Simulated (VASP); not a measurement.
# TiTe (zincblende type) (F-43m) in VASP: electric field gradients with r2SCAN

Aim: the electric field gradients of TiTe (zincblende type) with r2SCAN.

Everything below comes from runs of VASP 6.6.1. Logs are shortened: lines on timing, memory, paths and dates and some standing lists are left out, and cuts for length are marked.

### 1 The cell of the first run

It takes space group F-43m (No. 216, cubic). Conventional cell: a = 6.332 Å, b = 6.332 Å, c = 6.332 Å, α = 90.00°, β = 90.00°, γ = 90.00°. Ti (site symmetry -43m) has 4 Te at 2.74 Å within 3.6 Å. Within 3.6 Å of Te (site symmetry -43m) lie 4 Ti at 2.74 Å.

### 2 Electric field gradients, r2SCAN (31.74 Å³/atom)

The input, POSCAR:

```
TiTe
1.0
    0.0000000000      3.1662443901      3.1662443901
    3.1662443901      0.0000000000      3.1662443901
    3.1662443901      3.1662443901      0.0000000000
Ti Te
1 1
Direct
    0.0000000000      0.0000000000      0.0000000000
    0.2500000000      0.2500000000      0.2500000000
```

The input, INCAR.step1:

```
PREC     = Accurate       # precision mode
ENCUT    = 440            # plane-wave cutoff, eV
ISMEAR   = -1             # smearing method
SIGMA    = 0.03           # smearing width, eV
LREAL    = False          # projectors in reciprocal space
LASPH    = True           # aspherical terms in the spheres
NELM     = 120            # most SCF steps
NBANDS   = 16             # bands
GGA      = PE             # functional
ALGO     = Normal         # electronic algorithm
EDIFF    = 1E-5           # SCF threshold, eV
LWAVE    = True           # write WAVECAR
LCHARG   = False          # write CHGCAR
GGA_COMPAT= False
```

The input, INCAR.step2:

```
PREC     = Accurate       # precision mode
ENCUT    = 440            # plane-wave cutoff, eV
EDIFF    = 1E-8           # SCF threshold, eV
ISMEAR   = -1             # smearing method
SIGMA    = 0.03           # smearing width, eV
LREAL    = False          # projectors in reciprocal space
LASPH    = True           # aspherical terms in the spheres
NELM     = 120            # most SCF steps
ALGO     = Normal         # electronic algorithm
ISIF     = 2              # what is computed and relaxed
LWAVE    = False          # write WAVECAR
LCHARG   = False          # write CHGCAR
METAGGA  = R2SCAN         # meta-GGA
LMIXTAU  = True         
LEFG     = True         
NBANDS   = 16             # bands
ISTART   = 1            
GGA_COMPAT= False
```

The input, KPOINTS:

```
Automatic mesh
0
Gamma
  10 10 10
```

Potentials or basis: VASP PAW PBE potentials, release 64 (Ti_sv, Te).

Started as:

```
> cat potpaw_PBE.64/Ti_sv/POTCAR potpaw_PBE.64/Te/POTCAR > POTCAR
> cp INCAR.step1 INCAR
> mpirun -np 1 vasp_std > vasp.out
> cp INCAR.step2 INCAR
> mpirun -np 1 vasp_std > vasp.out
```

OUTCAR:

```text
PREC = Accurate
   ENCUT = 440
   EDIFF = 1E-8
   ISMEAR = -1
   LREAL = False
   LASPH = True
   NELM = 120
   ISIF = 2
   METAGGA = R2SCAN
   ISTART = 1

 ion  position               nearest neighbor table
   1  0.000  0.000  0.000-   2 2.74   2 2.74   2 2.74   2 2.74
   2  0.250  0.250  0.250-   1 2.74   1 2.74   1 2.74   1 2.74

  LATTYP: Found a face centered cubic cell.
 ALAT       =     6.3324887802

  Lattice vectors:

 A1 = (   0.0000000000,   3.1662443901,   3.1662443901)
 A2 = (   3.1662443901,   0.0000000000,   3.1662443901)
 A3 = (   3.1662443901,   3.1662443901,   0.0000000000)

Analysis of symmetry for initial positions (statically):
=====================================================================
 Subroutine PRICEL returns:
 Original cell was already a primitive cell.

 Routine SETGRP: Setting up the symmetry group for a
 face centered cubic supercell.

 Subroutine GETGRP returns: Found 24 space group operations
 (whereof 24 operations were pure point group operations)
 out of a pool of 48 trial point group operations.

The static configuration has the point symmetry T_d .

Analysis of symmetry for dynamics (positions and initial velocities):
=====================================================================
 Subroutine PRICEL returns:
 Original cell was already a primitive cell.

 Routine SETGRP: Setting up the symmetry group for a
 face centered cubic supercell.

 Subroutine GETGRP returns: Found 24 space group operations
 (whereof 24 operations were pure point group operations)
 out of a pool of 48 trial point group operations.

The dynamic configuration has the point symmetry T_d .

 Subroutine INISYM returns: Found 24 space group operations
 (whereof 24 operations are pure point group operations),
 and found     1 'primitive' translations

----------------------------------------------------------------------------------------

                                     Primitive cell

  volume of cell :      63.4839

  direct lattice vectors                    reciprocal lattice vectors
     0.000000000  3.166244390  3.166244390    -0.157915795  0.157915795  0.157915795
     3.166244390  0.000000000  3.166244390     0.157915795 -0.157915795  0.157915795
     3.166244390  3.166244390  0.000000000     0.157915795  0.157915795 -0.157915795

  length of vectors
     4.477745758  4.477745758  4.477745758     0.273518180  0.273518180  0.273518180

  position of ions in fractional coordinates (direct lattice)
     0.000000000  0.000000000  0.000000000
     0.250000000  0.250000000  0.250000000

  ion indices of the primitive-cell ions
   primitive index   ion index
                 1           1
                 2           2

----------------------------------------------------------------------------------------

 KPOINTS: Automatic mesh

Automatic generation of k-mesh.
 Grid dimensions read from file:
 generate k-points for:   10   10   10

 Generating k-lattice:

  Cartesian coordinates                     Fractional coordinates (reciprocal lattice)
    -0.015791579  0.015791579  0.015791579     0.100000000  0.000000000  0.000000000
     0.015791579 -0.015791579  0.015791579     0.000000000  0.100000000  0.000000000
     0.015791579  0.015791579 -0.015791579     0.000000000  0.000000000  0.100000000

  Length of vectors
     0.027351818  0.027351818  0.027351818

  Shift w.r.t. Gamma in fractional coordinates (k-lattice)
     0.000000000  0.000000000  0.000000000

 Subroutine IBZKPT returns following result:
 ===========================================

 Found     47 irreducible k-points:

 Following reciprocal coordinates:
            Coordinates               Weight
  0.000000  0.000000  0.000000      1.000000
  0.100000  0.000000  0.000000      8.000000
  0.200000  0.000000  0.000000      8.000000
  0.300000  0.000000  0.000000      8.000000
  0.400000  0.000000  0.000000      8.000000
  0.500000  0.000000  0.000000      4.000000
[... 16 lines left out ...]
  0.300000  0.300000  0.000000      6.000000
  0.400000  0.300000  0.000000     24.000000
 [... further k-points ...]
   k-points           NKPTS =     47   k-points in BZ     NKDIM =     47   number of bands    NBANDS=     16
   number of dos      NEDOS =    301   number of ions     NIONS =      2
   total plane-waves  NPLWV =  32768
   dimension x,y,z NGX =    32 NGY =   32 NGZ =   32
   dimension x,y,z NGXF=    64 NGYF=   64 NGZF=   64
   ions per type =               1   1
   NGX,Y,Z   is equivalent  to a cutoff of  11.88, 11.88, 11.88 a.u.
   NGXF,Y,Z  is equivalent  to a cutoff of  23.76, 23.76, 23.76 a.u.
 SYSTEM =  unknown system
   PREC   = accura    normal or accurate (medium, high low for compatibility)
   ISTART =      1    job   : 0-new  1-cont  2-samecut
   ICHARG =      0    charge: 1-file 2-atom 10-const
   ISPIN  =      1    spin polarized calculation?
   LNONCOLLINEAR =      F non collinear calculations
   LSORBIT =      F    spin-orbit coupling
   LASPH  =      T    aspherical Exc in radial PAW
   ENCUT  =  440.0 eV  32.34 Ry    5.69 a.u.   7.66  7.66  7.66*2*pi/ulx,y,z
   NELM   =    120;   NELMIN=  2; NELMDL=  0     # of ELM steps
   EDIFF  = 0.1E-07   stopping-criterion for ELM
   LREAL  =      F    real-space projection
   EDIFFG = 0.1E-06   stopping-criterion for IOM
   NSW    =      0    number of steps for IOM
   IBRION =     -1    ionic relax: 0-MD 1-quasi-New 2-CG
   NFREE  =      0    steps in history (QN), initial steepest desc. (CG)
   ISIF   =      2    stress and relaxation
   ISYM   =      2    0-nonsym 1-usesym 2-fastsym
   POTIM  = 0.5000    time-step for ionic-motion
   TEBEG  =    0.0;   TEEND  =   0.0 temperature during run
   PSTRESS=    0.0 pullay stress
   NELECT =      18.0000    total number of electrons
   NUPDOWN=      -1.0000    fix difference up-down
   EMIN   =  10.00;   EMAX   =-10.00  energy-range for DOS
   EFERMI =   0.00;   METHOD = LEGACY
   ISMEAR =    -1;   SIGMA  =   0.03  broadening in eV -4-tet -1-fermi 0-gaus
   EFERMI_NEDOS =   21; number of points for ismear=-14 and -15
   IALGO  =     38    algorithm
   IMIX   =      4    mixing-type and parameters
     AMIX     =   0.40;   BMIX     =  1.00
     AMIX_MAG =   1.60;   BMIX_MAG =  1.00
  volume/ion in A,a.u.               =      31.74       214.21
  Fermi-wavevector in a.u.,A,eV,Ry     =   1.075502  2.032404 15.737922  1.156705
  Thomas-Fermi vector in A             =   2.211360
   LORBIT       =      0    0 simple, 1 ext, 2 COOP (PROOUT), +10 PAW based schemes
   METAGGA = R2SCAN    functional components
   LHFCALC =     F    Hartree Fock is set to
   AEXX    =    0.0000 exact exchange contribution
   IVDW    =     0    specifies the selected vdW correction
   LEPSILON=     F    determine dielectric tensor
   LRPA    =     F    only Hartree local field effects (RPA)
 non-spin polarized calculation
  energy-cutoff  :      440.00
  volume of cell :       63.48
 maximum number of plane-waves:      1363
   NGX = 15   NGY = 15   NGZ = 15

 number of electron      18.0000006 magnetization

 Free energy of the ion-electron system (eV)
  ---------------------------------------------------
  ext. energy  EPLUGINS =         0.00000000
  ---------------------------------------------------
  free energy    TOTEN  =       -38.63194708 eV

  energy without entropy =      -38.61355119  energy(sigma->0) =      -38.62274913

 E-fermi :   5.4884     XC(G=0):  -9.2780

 val. band max:        5.4881890168   @ k =  -0.3000   0.3000   0.1000
 cond. band min:       5.5065506919   @ k =  -0.3000   0.3000   0.0000
 fundamental gap:      0.0183616751
 Fermi energy:         5.4884447678

 k-point     1 :       0.0000    0.0000    0.0000
  band No.  band energies     occupation
      1     -54.6933      2.00000
      2     -29.9379      2.00000
      3     -29.9379      2.00000
      4     -29.9379      2.00000
      5      -7.4886      2.00000
      6       1.9151      2.00000
[... 8 lines left out ...]
     15      10.7081      0.00000
     16      10.7081      0.00000
[... 419 lines left out ...]
 k-point    24 :       0.4000    0.3000    0.0000
  band No.  band energies     occupation
      1     -54.6925      2.00000
      2     -29.9472      2.00000
      3     -29.9412      2.00000
      4     -29.9410      2.00000
      5      -6.8603      2.00000
      6       0.5219      2.00000
[... 8 lines left out ...]
     15      10.3868      0.00000
     16      12.8315      0.00000

 [... further k-points ...]

------------------------ aborting loop because EDIFF is reached ----------------------------------------

  FORCE on cell =-STRESS in cart. coord.  units (eV):
  Direction    XX          YY          ZZ          XY          YZ          ZX
  --------------------------------------------------------------------------------------
  -------------------------------------------------------------------------------------
  Total       -1.0610122     -1.0610122     -1.0610122      0.0000000      0.0000000      0.0000000
  in kB      -26.7773546    -26.7773546    -26.7773546      0.0000000      0.0000000      0.0000000
  external PRESSURE =     -26.7773546 kB  Pullay stress =       0.0000000 kB

 VOLUME and BASIS-vectors are now :
 -----------------------------------------------------------------------------
  energy-cutoff  :      440.00
  volume of cell :       63.48
      direct lattice vectors                 reciprocal lattice vectors
     0.000000000  3.166244390  3.166244390    -0.157915795  0.157915795  0.157915795
     3.166244390  0.000000000  3.166244390     0.157915795 -0.157915795  0.157915795
     3.166244390  3.166244390  0.000000000     0.157915795  0.157915795 -0.157915795

 POSITION                                       TOTAL-FORCE (eV/Angst)
 -----------------------------------------------------------------------------------
      0.00000      0.00000      0.00000         0.000000      0.000000      0.000000
      1.58312      1.58312      1.58312        -0.000000     -0.000000     -0.000000
 -----------------------------------------------------------------------------------
    total drift:                                0.000000      0.000000      0.000000

  FREE ENERGIE OF THE ION-ELECTRON SYSTEM (eV)
  ---------------------------------------------------
  free  energy   TOTEN  =       -38.6319470753 eV

  energy  without entropy=      -38.6135511896  energy(sigma->0) =      -38.62274913

 Electric field gradients (V/A^2)
---------------------------------------------------------------------
 ion       V_xx      V_yy      V_zz      V_xy      V_xz      V_yz
---------------------------------------------------------------------
   1      -0.000     0.000     0.000     0.002     0.002     0.002
   2      -0.000     0.000     0.000    -0.000    -0.000    -0.000
---------------------------------------------------------------------

 Electric field gradients after diagonalization (V/A^2)
 (convention: |V_zz| > |V_xx| > |V_yy|)
----------------------------------------------------------------------
 ion       V_xx      V_yy      V_zz     asymmetry (V_yy - V_xx)/ V_zz
----------------------------------------------------------------------
   1      -0.002    -0.002     0.003       0.000
   2       0.000     0.000    -0.000       0.000
----------------------------------------------------------------------

           NMR quadrupolar parameters

 Cq : quadrupolar parameter    Cq=e*Q*V_zz/h
 eta: asymmetry parameters     (V_yy - V_xx)/ V_zz
 Q  : nuclear electric quadrupole moment in mb (millibarn)
----------------------------------------------------------------------
 ion       Cq(MHz)       eta       Q (mb)
----------------------------------------------------------------------
   1       0.000       0.000       1.000
   2      -0.000       0.000       1.000
----------------------------------------------------------------------
```

Wall time 2.3 min (1 thread of Intel Xeon (Emerald Rapids), shared host); peak memory 0.21 GiB.

Results:

| Quantity | Value |
| --- | --- |
| Free energy | -38.6319 eV |
| Pressure | -2.7 GPa |
| Band gap on the k mesh | zero (bands 9 and 10 overlap by 0.25 eV) |
| Largest electric field gradient by atom | under 0.05 V/Å² on every atom |

Caveat: the PAW data sets were made with another functional, which shifts forces and pressure a little; spin-orbit coupling is left out, which moves the levels of the heavy elements.
